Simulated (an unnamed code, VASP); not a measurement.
# Cd in VASP and in the unnamed code

```
CELL_PARAMETERS angstrom
3.79506 0.00000 0.00000
-1.89753 3.28662 0.00000
0.00000 0.00000 12.39456
ATOMIC_POSITIONS crystal
Cd 0.00000 0.00000 0.09375
Cd 0.00000 0.00000 0.59375
Cd 0.00000 0.00000 0.40625
Cd 0.00000 0.00000 0.90625
Cd 0.33333 0.66667 0.15625
Cd 0.66667 0.33333 0.65625
Cd 0.33333 0.66667 0.34375
Cd 0.66667 0.33333 0.84375
```

Alike in both runs: task single point; functional PBE; k mesh 6 × 6 × 2; occupations gaussian, width 0.1 eV; no spin polarisation.

|  | VASP | unnamed code |
| --- | --- | --- |
| version | VASP 6.6.1 | unnamed code |
| potentials or method | VASP PAW PBE potentials, release 64 (Cd) | scalar-relativistic, plane waves, PAW |
| plane-wave cutoff (eV) | 520 | 420 |
| valence electrons in the cell | 96 | 160 |

|  | VASP | unnamed code | unnamed code less VASP |
| --- | --- | --- | --- |
| gap on the k mesh at the Fermi level (eV) | none | none | - |
| rms of the force components (eV/Å) | 0.025 | 0.025 | +0.0002 |

Atom by atom the forces differ by 0.002 eV/Å (rms over components). A gap of «none» marks a metal or a gap that the smearing closes. VASP's potentials hold 96 valence electrons a cell and the unnamed code's 160, so a difference there can come from the potentials and not from the codes.
